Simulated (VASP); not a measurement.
**H7C2Cl: relaxation of the atoms with PBE**

System: H7C2Cl.

```xyz
40
Lattice="8.8023 0.0000 0.0000 0.0000 8.8023 0.0000 0.0000 0.0000 8.8023" Properties=species:S:1:pos:R:3 pbc="T T T"
C     4.4818    8.4269    1.6010
C     5.0376    2.0130    7.8528
C     1.6230    4.0737    7.3707
C     4.3286    6.1361    6.1138
C     8.8862    7.3676    4.7569
C     2.6838    4.2577    3.0875
C     1.1528    0.1737    7.9262
C     0.7994    1.8917    2.6504
H     5.4699    8.2862    2.0383
H     4.5448    8.3182    0.5186
H     4.1151    9.4236    1.8452
H     3.7974    7.6798    2.0019
H     5.7322    2.8514    7.8972
H     5.1037    1.4373    8.7756
H     5.2923    1.3746    7.0073
H     4.0220    2.3889    7.7312
H     1.8928    3.0181    7.3504
H     0.6423    4.2068    6.9147
H     2.3631    4.6486    6.8148
H     1.5937    4.4212    8.4031
H     4.1165    6.8574    5.3251
H     4.0397    5.1393    5.7817
H     3.7639    6.3989    7.0079
H     5.3944    6.1487    6.3406
H     8.3279    8.2877    4.5964
H     9.6577    7.5263    5.5077
H     9.3373    7.0380    3.8232
H     2.3120    5.0733    2.4705
H     2.3314    3.3051    2.6974
H     2.3498    4.3859    4.1151
H     1.0084    0.5964    8.9184
H     0.7134   -0.8206    7.8775
H     2.2146    0.1234    7.6937
H     1.1144    2.2713    3.6203
H     1.4007    1.0274    2.3756
H     0.8986    2.6694    1.8959
Cl    7.7708    6.1098    5.3337
Cl    4.4608    4.2728    3.0529
Cl    0.3501    1.2177    6.7325
Cl   -0.9055    1.3995    2.7501
```

| Property | Result |
| --- | --- |
| Program | VASP 6.6.1 |
| Task | relaxation of the atoms |
| Functional | PBE |
| Potentials or basis | VASP PAW PBE potentials, release 64 (C, H, Cl) |
| Cutoff | 520 eV |
| k mesh | 1 × 1 × 1 |
| Occupations | fermi-dirac, width 0.05 eV |
| Spin | no spin polarisation |
| Dipole correction | no |
| Further INCAR settings | LREAL = Auto; ALGO = Normal; EDIFF = 1e-06; IBRION = 2; EDIFFG = -0.3; NSW = 35 |

```yaml
Energy_gained_by_relaxing: 8.6 meV/atom
Ionic_steps: 13
Pressure_after_relaxing: 0.4 GPa
Largest_force_after_relaxing: 0.270 eV/Å
Band_gap_on_the_k_mesh: 5.31 eV
```

Forces in eV/Å, atoms in the order of the input:
```
C   -0.026 -0.046  0.025
C    0.007  0.013 -0.016
C   -0.048  0.015  0.018
C    0.010  0.031  0.026
C    0.121  0.037 -0.095
C    0.076  0.038 -0.017
C    0.060 -0.133  0.172
C    0.066  0.051 -0.006
H   -0.039 -0.028 -0.011
H   -0.014 -0.029  0.068
H   -0.017 -0.084  0.003
H    0.035  0.054  0.006
H   -0.018 -0.014 -0.050
H    0.024  0.058 -0.062
H    0.006  0.052  0.033
H    0.073 -0.011 -0.001
H   -0.011  0.069  0.053
H    0.038  0.029  0.056
H   -0.060 -0.011  0.010
H   -0.029 -0.037  0.012
H    0.009  0.002  0.049
H    0.039  0.076  0.043
H    0.033  0.017 -0.054
H   -0.027  0.065  0.006
H   -0.065 -0.008 -0.040
H    0.083 -0.073  0.023
H    0.040 -0.072 -0.118
H    0.127 -0.042 -0.066
H   -0.227  0.011 -0.006
H    0.142 -0.078 -0.025
H   -0.050  0.003  0.125
H   -0.012 -0.060  0.010
H   -0.033  0.072 -0.158
H   -0.030  0.077  0.022
H   -0.198 -0.077 -0.008
H    0.133  0.093  0.017
Cl  -0.065 -0.167  0.000
Cl   0.073  0.164  0.030
Cl  -0.057  0.150 -0.054
Cl  -0.170 -0.209 -0.021
```

Stress tensor (GPa, compression positive):
```
 0.39  0.45 -0.01
 0.45  0.57 -0.01
-0.01 -0.01  0.32
```

The path:
```csv
step,energy change (eV),largest force (eV/Å),pressure (GPa)
1,0.0000,0.5265,1.10
2,-0.0411,0.7783,0.43
3,-0.0426,0.6639,0.54
4,-0.0780,0.4039,0.33
5,-0.0826,0.5463,0.22
6,-0.1117,0.3001,0.30
7,-0.1344,0.5879,0.44
8,-0.1652,0.3173,0.56
9,-0.1832,0.6243,0.75
10,-0.2143,0.3313,0.72
11,-0.2649,0.9512,0.65
12,-0.2909,0.7155,0.59
13,-0.3448,0.2702,0.43
```

Final structure:
```
CELL_PARAMETERS angstrom
8.80227 0.00000 0.00000
0.00000 8.80227 0.00000
0.00000 0.00000 8.80227
ATOMIC_POSITIONS crystal
C 0.50672 0.95207 0.18589
C 0.57546 0.23289 0.88812
C 0.18409 0.47113 0.84274
C 0.49192 0.70277 0.69678
C 0.01354 0.82911 0.53509
C 0.32100 0.49631 0.35011
C 0.12690 0.01487 0.90002
C 0.07415 0.20331 0.30074
H 0.62046 0.93760 0.23465
H 0.51294 0.93696 0.06234
H 0.46603 0.06714 0.21164
H 0.43018 0.86649 0.23467
H 0.65375 0.32977 0.89009
H 0.58637 0.17012 0.99495
H 0.60382 0.15783 0.79262
H 0.45857 0.27456 0.87582
H 0.21871 0.35166 0.83966
H 0.07151 0.48166 0.79067
H 0.26661 0.53934 0.77984
H 0.18042 0.51177 0.96053
H 0.46765 0.78351 0.60492
H 0.46410 0.58768 0.65805
H 0.42541 0.73104 0.79840
H 0.61330 0.70697 0.72357
H 0.94828 0.93333 0.52042
H 0.10232 0.84759 0.61958
H 0.06348 0.79429 0.42704
H 0.27445 0.58977 0.28209
H 0.28959 0.38712 0.30148
H 0.27966 0.50700 0.46722
H 0.11112 0.06663 0.01145
H 0.08452 0.89809 0.90117
H 0.24787 0.01648 0.87097
H 0.10424 0.24526 0.41371
H 0.14894 0.10777 0.27190
H 0.08413 0.29225 0.21483
Cl 0.89050 0.68325 0.59969
Cl 0.52316 0.49901 0.34483
Cl 0.01841 0.12104 0.76759
Cl 0.88001 0.14939 0.30239
```

Levels at points of the mesh, in eV from the valence-band top:
```csv
k point,band 41,band 42,band 43,band 44,band 45,band 46,band 47,band 48
"(0.00, 0.00, 0.00)",-0.21,-0.19,-0.07,0.00,5.31,6.01,6.07,6.38
```

It took 5.9 min on 1 thread of AMD EPYC 9R45 96-Core Processor (Zen 5) (shared host), peak memory 0.72 GiB.

Caveat: the k points lie up to 0.71 Å⁻¹ apart; the relaxation stopped at a loose force limit of 0.3 eV/Å, so its end isn't a converged minimum.
